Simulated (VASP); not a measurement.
Here is a VASP 6.6.1 calculation.

File INCAR:

```
SYSTEM = BiPt
PREC = Accurate
ENCUT = 520
EDIFF = 1E-6
ISMEAR = -1
SIGMA = 0.1
LREAL = .FALSE.
LASPH = .TRUE.
NELM = 80
ALGO = Normal
ISIF = 2
LWAVE = .FALSE.
LCHARG = .TRUE.
LELF = .TRUE.
LVHAR = .TRUE.
NBANDS = 33
```

Contents of KPOINTS:

```
regular mesh
0
G
  4 4 3
  0 0 0
```

Contents of POSCAR:

```
BiPt
1.0
    4.3150000000      0.0000000000      0.0000000000
   -2.1575000000      3.7369000000      0.0000000000
    0.0000000000      0.0000000000      5.4900000000
Bi Pt
2 2
Direct
    0.3522300000      0.6858200000      0.2511100000
    0.6465200000      0.2999500000      0.7397300000
    0.9974700000      0.9813400000      0.0229800000
    0.9761000000      0.9901900000      0.4734900000
```

Potentials or basis: VASP PAW LDA potentials, release 64 (Bi_d, Pt).

Command:

```bash
$ cat potpaw_LDA.64/Bi_d/POTCAR potpaw_LDA.64/Pt/POTCAR > POTCAR
$ mpirun -np 1 vasp_std > vasp.out
```

Question: What does it give for the band gap on the k mesh?

Answer: Zero (band 25 reaches 10.76 eV, above the bottom of band 26 at 7.81 eV).

Question: Estimate the largest force.

Answer: 3.721 eV/Å.

Question: What does it give for the pressure?

Answer: 4.5 GPa.

Forces on the atoms (eV/Å):
```
Bi  -0.832 -1.162 -0.303
Bi  -0.054  0.422  0.320
Pt   0.179  0.365 -3.651
Pt   0.708  0.375  3.634
```

Caveat: the k points lie up to 0.42 Å⁻¹ apart; spin-orbit coupling is left out, which moves the levels of the heavy elements; forces of over 1 eV/Å act on the atoms, so gaps and moduli don't describe the material at rest.

Cost: the LDA single point behind this (4 atoms in its input) needed 23 s (wall time) on one MPI rank of Intel Xeon 6975P-C (Granite Rapids). The host was shared with other jobs.
